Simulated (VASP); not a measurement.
# BaTiO3 (Pm-3m) in VASP: single point with PBE

Aim: the single point of BaTiO3 with PBE.

All numbers are computed with VASP 6.6.1; they aren't measurements. Logs are shortened: lines on timing, memory, paths and dates and some standing lists are left out, and cuts for length are marked.

## (1) The cell of the first run

It takes space group Pm-3m (No. 221, cubic). Conventional cell: a = 3.951 Å, b = 3.951 Å, c = 3.951 Å, α = 90.00°, β = 90.00°, γ = 90.00°. Within 3.7 Å of Ba (site symmetry m-3m) lie 12 O at 2.79 Å and 8 Ti at 3.42 Å. Ti (site symmetry m-3m) has 6 O at 1.98 Å within 2.6 Å. Within 2.6 Å of O (site symmetry 4/mmm) lie 2 Ti at 1.98 Å.

## (2) Single point, PBE

INCAR

```
  PREC = Accurate
  ENCUT = 600
  EDIFF = 1E-6
  ISMEAR = 0
  SIGMA = 0.1922
  LREAL = False
  LASPH = True
  NELM = 120
  ALGO = Normal
  ISIF = 2
  LWAVE = False
  LCHARG = False
  GGA = PE
  NBANDS = 28
  GGA_COMPAT = False
```

KPOINTS

```
Automatic mesh
0
Gamma
  7 7 7
```

POSCAR

```
BaTiO3
1.0
    3.9510732400      0.0000000000      0.0000000000
    0.0000000000      3.9510732400      0.0000000000
    0.0000000000      0.0000000000      3.9510732400
Ba Ti O
1 1 3
Direct
    0.0000000000      0.0000000000      0.0000000000
    0.5000000000      0.5000000000      0.5000000000
    0.0000000000      0.5000000000      0.5000000000
    0.5000000000      0.0000000000      0.5000000000
    0.5000000000      0.5000000000      0.0000000000
```

Potentials or basis: VASP PAW PBE potentials, release 64 (Ba_sv, Ti_sv, O).

Run with:

```bash
$ cat potpaw_PBE.64/Ba_sv/POTCAR potpaw_PBE.64/Ti_sv/POTCAR potpaw_PBE.64/O/POTCAR > POTCAR
$ mpirun -np 1 vasp_std > vasp.out
```

OUTCAR:

```text
PREC = Accurate
   ENCUT = 600
   EDIFF = 1E-6
   ISMEAR = 0
   LREAL = False
   LASPH = True
   NELM = 120
   ISIF = 2
   GGA = PE

 ion  position               nearest neighbor table
   1  0.000  0.000  0.000-   3 2.79   4 2.79   5 2.79   3 2.79   4 2.79   3 2.79   5 2.79   3 2.79
                             4 2.79   5 2.79   4 2.79   5 2.79   2 3.42   2 3.42   2 3.42   2 3.42
   2  0.500  0.500  0.500-   3 1.98   4 1.98   5 1.98   5 1.98   4 1.98   3 1.98   1 3.42   1 3.42
                             1 3.42   1 3.42   1 3.42   1 3.42   1 3.42   1 3.42
   3  0.000  0.500  0.500-   2 1.98   2 1.98   1 2.79   1 2.79   1 2.79   1 2.79
   4  0.500  0.000  0.500-   2 1.98   2 1.98   1 2.79   1 2.79   1 2.79   1 2.79
   5  0.500  0.500  0.000-   2 1.98   2 1.98   1 2.79   1 2.79   1 2.79   1 2.79

  LATTYP: Found a simple cubic cell.
 ALAT       =     3.9510732400

  Lattice vectors:

 A1 = (   3.9510732400,   0.0000000000,   0.0000000000)
 A2 = (   0.0000000000,   3.9510732400,   0.0000000000)
 A3 = (   0.0000000000,   0.0000000000,   3.9510732400)

Analysis of symmetry for initial positions (statically):
=====================================================================
 Subroutine PRICEL returns:
 Original cell was already a primitive cell.

 Routine SETGRP: Setting up the symmetry group for a
 simple cubic supercell.

 Subroutine GETGRP returns: Found 48 space group operations
 (whereof 48 operations were pure point group operations)
 out of a pool of 48 trial point group operations.

The static configuration has the point symmetry O_h .

Analysis of symmetry for dynamics (positions and initial velocities):
=====================================================================
 Subroutine PRICEL returns:
 Original cell was already a primitive cell.

 Routine SETGRP: Setting up the symmetry group for a
 simple cubic supercell.

 Subroutine GETGRP returns: Found 48 space group operations
 (whereof 48 operations were pure point group operations)
 out of a pool of 48 trial point group operations.

The dynamic configuration has the point symmetry O_h .

 Subroutine INISYM returns: Found 48 space group operations
 (whereof 48 operations are pure point group operations),
 and found     1 'primitive' translations

----------------------------------------------------------------------------------------

                                     Primitive cell

  volume of cell :      61.6801

  direct lattice vectors                    reciprocal lattice vectors
     3.951073240  0.000000000  0.000000000     0.253095789  0.000000000  0.000000000
     0.000000000  3.951073240  0.000000000     0.000000000  0.253095789  0.000000000
     0.000000000  0.000000000  3.951073240     0.000000000  0.000000000  0.253095789

  length of vectors
     3.951073240  3.951073240  3.951073240     0.253095789  0.253095789  0.253095789

  position of ions in fractional coordinates (direct lattice)
     0.000000000  0.000000000  0.000000000
     0.500000000  0.500000000  0.500000000
     0.000000000  0.500000000  0.500000000
     0.500000000  0.000000000  0.500000000
     0.500000000  0.500000000  0.000000000

  ion indices of the primitive-cell ions
   primitive index   ion index
                 1           1
                 2           2
                 3           3
                 4           4
                 5           5

----------------------------------------------------------------------------------------

 KPOINTS: Automatic mesh

Automatic generation of k-mesh.
 Grid dimensions read from file:
 generate k-points for:    7    7    7

 Generating k-lattice:

  Cartesian coordinates                     Fractional coordinates (reciprocal lattice)
     0.036156541  0.000000000  0.000000000     0.142857143  0.000000000  0.000000000
     0.000000000  0.036156541  0.000000000     0.000000000  0.142857143  0.000000000
     0.000000000  0.000000000  0.036156541     0.000000000  0.000000000  0.142857143

  Length of vectors
     0.036156541  0.036156541  0.036156541

  Shift w.r.t. Gamma in fractional coordinates (k-lattice)
     0.000000000  0.000000000  0.000000000

 Subroutine IBZKPT returns following result:
 ===========================================

 Found     20 irreducible k-points:

 Following reciprocal coordinates:
            Coordinates               Weight
  0.000000  0.000000  0.000000      1.000000
  0.142857  0.000000  0.000000      6.000000
  0.285714  0.000000  0.000000      6.000000
  0.428571  0.000000  0.000000      6.000000
  0.142857  0.142857  0.000000     12.000000
  0.285714  0.142857  0.000000     24.000000
[... 12 lines left out ...]
  0.428571  0.428571  0.285714     24.000000
  0.428571  0.428571  0.428571      8.000000
   k-points           NKPTS =     20   k-points in BZ     NKDIM =     20   number of bands    NBANDS=     28
   number of dos      NEDOS =    301   number of ions     NIONS =      5
   total plane-waves  NPLWV =  32768
   dimension x,y,z NGX =    32 NGY =   32 NGZ =   32
   dimension x,y,z NGXF=    64 NGYF=   64 NGZF=   64
   ions per type =               1   1   3
   NGX,Y,Z   is equivalent  to a cutoff of  13.46, 13.46, 13.46 a.u.
   NGXF,Y,Z  is equivalent  to a cutoff of  26.93, 26.93, 26.93 a.u.
 SYSTEM =  unknown system
   PREC   = accura    normal or accurate (medium, high low for compatibility)
   ISTART =      0    job   : 0-new  1-cont  2-samecut
   ICHARG =      2    charge: 1-file 2-atom 10-const
   ISPIN  =      1    spin polarized calculation?
   LNONCOLLINEAR =      F non collinear calculations
   LSORBIT =      F    spin-orbit coupling
   LASPH  =      T    aspherical Exc in radial PAW
   ENCUT  =  600.0 eV  44.10 Ry    6.64 a.u.   7.89  7.89  7.89*2*pi/ulx,y,z
   NELM   =    120;   NELMIN=  2; NELMDL= -5     # of ELM steps
   EDIFF  = 0.1E-05   stopping-criterion for ELM
   LREAL  =      F    real-space projection
   EDIFFG = 0.1E-04   stopping-criterion for IOM
   NSW    =      0    number of steps for IOM
   IBRION =     -1    ionic relax: 0-MD 1-quasi-New 2-CG
   NFREE  =      0    steps in history (QN), initial steepest desc. (CG)
   ISIF   =      2    stress and relaxation
   ISYM   =      2    0-nonsym 1-usesym 2-fastsym
   POTIM  = 0.5000    time-step for ionic-motion
   TEBEG  =    0.0;   TEEND  =   0.0 temperature during run
   PSTRESS=    0.0 pullay stress
   NELECT =      40.0000    total number of electrons
   NUPDOWN=      -1.0000    fix difference up-down
   EMIN   =  10.00;   EMAX   =-10.00  energy-range for DOS
   EFERMI =   0.00;   METHOD = LEGACY
   ISMEAR =     0;   SIGMA  =   0.19  broadening in eV -4-tet -1-fermi 0-gaus
   EFERMI_NEDOS =   21; number of points for ismear=-14 and -15
   IALGO  =     38    algorithm
   IMIX   =      4    mixing-type and parameters
     AMIX     =   0.40;   BMIX     =  1.00
     AMIX_MAG =   1.60;   BMIX_MAG =  1.00
  volume/ion in A,a.u.               =      12.34        83.25
  Fermi-wavevector in a.u.,A,eV,Ry     =   1.417032  2.677803 27.320234  2.007981
  Thomas-Fermi vector in A             =   2.538305
   LORBIT       =      0    0 simple, 1 ext, 2 COOP (PROOUT), +10 PAW based schemes
   GGA     = PE    functional components
   LHFCALC =     F    Hartree Fock is set to
   AEXX    =    0.0000 exact exchange contribution
   IVDW    =     0    specifies the selected vdW correction
   LEPSILON=     F    determine dielectric tensor
   LRPA    =     F    only Hartree local field effects (RPA)
 non-spin polarized calculation
 Gauss-broadening in eV      SIGMA  =   0.19
  energy-cutoff  :      600.00
  volume of cell :       61.68
 maximum number of plane-waves:      2103
 NGX is ok and might be reduce to    32

 number of electron      39.9999976 magnetization

 Free energy of the ion-electron system (eV)
  ---------------------------------------------------
  ext. energy  EPLUGINS =         0.00000000
  ---------------------------------------------------
  free energy    TOTEN  =       -39.85607766 eV

  energy without entropy =      -39.85607766  energy(sigma->0) =      -39.85607766

 E-fermi :   5.0755     XC(G=0): -11.4658

 val. band max:        4.0738039428   @ k =   0.4286   0.4286   0.4286
 cond. band min:       5.9596250636   @ k =   0.0000   0.0000   0.0000
 fundamental gap:      1.8858211208
 Fermi energy:         5.0755055090

 k-point     1 :       0.0000    0.0000    0.0000
  band No.  band energies     occupation
      1     -52.3350      2.00000
      2     -28.5686      2.00000
      3     -28.5686      2.00000
      4     -28.5686      2.00000
      5     -20.5907      2.00000
      6     -12.8417      2.00000
[... 20 lines left out ...]
     27       9.2331      0.00000
     28      11.9624      0.00000

 k-point     2 :       0.1429    0.0000    0.0000
  band No.  band energies     occupation
      1     -52.3347      2.00000
      2     -28.5806      2.00000
      3     -28.5681      2.00000
      4     -28.5681      2.00000
      5     -20.5635      2.00000
      6     -12.8638      2.00000
[... 20 lines left out ...]
     27       9.6542      0.00000
     28      12.4584      0.00000

 k-point     3 :       0.2857    0.0000    0.0000
  band No.  band energies     occupation
      1     -52.3342      2.00000
      2     -28.6077      2.00000
      3     -28.5670      2.00000
      4     -28.5670      2.00000
      5     -20.5012      2.00000
      6     -12.9889      2.00000
[... 20 lines left out ...]
     27      10.7200      0.00000
     28      12.6535      0.00000

 k-point     4 :       0.4286    0.0000    0.0000
  band No.  band energies     occupation
      1     -52.3337      2.00000
      2     -28.6292      2.00000
      3     -28.5662      2.00000
      4     -28.5662      2.00000
      5     -20.4499      2.00000
      6     -13.1256      2.00000
[... 454 lines left out ...]
     27      12.3324      0.00000
     28      12.4996      0.00000

 k-point    19 :       0.4286    0.4286    0.2857
  band No.  band energies     occupation
      1     -52.3318      2.00000
      2     -28.6232      2.00000
      3     -28.6231      2.00000
      4     -28.6014      2.00000
      5     -20.3115      2.00000
      6     -12.2234      2.00000
[... 20 lines left out ...]
     27      12.1580      0.00000
     28      12.2786      0.00000

 k-point    20 :       0.4286    0.4286    0.4286
  band No.  band energies     occupation
      1     -52.3313      2.00000
      2     -28.6222      2.00000
      3     -28.6220      2.00000
      4     -28.6220      2.00000
      5     -20.2839      2.00000
      6     -12.0007      2.00000
[... 20 lines left out ...]
     27      12.0981      0.00000
     28      12.0981      0.00000

------------------------ aborting loop because EDIFF is reached ----------------------------------------

  FORCE on cell =-STRESS in cart. coord.  units (eV):
  Direction    XX          YY          ZZ          XY          YZ          ZX
  --------------------------------------------------------------------------------------
  -------------------------------------------------------------------------------------
  Total        4.3440136      4.3440136      4.3440136     -0.0000000     -0.0000000      0.0000000
  in kB      112.8382966    112.8382966    112.8382966     -0.0000000     -0.0000000      0.0000000
  external PRESSURE =     112.8382966 kB  Pullay stress =       0.0000000 kB

 VOLUME and BASIS-vectors are now :
 -----------------------------------------------------------------------------
  energy-cutoff  :      600.00
  volume of cell :       61.68
      direct lattice vectors                 reciprocal lattice vectors
     3.951073240  0.000000000  0.000000000     0.253095789  0.000000000  0.000000000
     0.000000000  3.951073240  0.000000000     0.000000000  0.253095789  0.000000000
     0.000000000  0.000000000  3.951073240     0.000000000  0.000000000  0.253095789

 POSITION                                       TOTAL-FORCE (eV/Angst)
 -----------------------------------------------------------------------------------
      0.00000      0.00000      0.00000         0.000000      0.000000      0.000000
      1.97554      1.97554      1.97554         0.000000      0.000000      0.000000
      0.00000      1.97554      1.97554         0.000000      0.000000      0.000000
      1.97554      0.00000      1.97554         0.000000      0.000000      0.000000
      1.97554      1.97554      0.00000         0.000000      0.000000      0.000000
 -----------------------------------------------------------------------------------
    total drift:                                0.000000     -0.000000     -0.000000

  FREE ENERGIE OF THE ION-ELECTRON SYSTEM (eV)
  ---------------------------------------------------
  free  energy   TOTEN  =       -39.8560776601 eV

  energy  without entropy=      -39.8560776601  energy(sigma->0) =      -39.85607766
```

Wall time 52 s (1 thread of Intel Xeon 8481C, shared host); peak memory 0.2 GiB.

What came out:

```yaml
Free_energy: -39.8561 eV
Pressure: 11.3 GPa
Band_gap_on_the_k_mesh: 1.89 eV (least direct gap 1.93 eV)
```

Caveat: the cell stands under pressure; spin-orbit coupling is left out, which moves the levels of the heavy elements; an odd mesh through Γ misses points on the zone boundary, where band edges can lie.
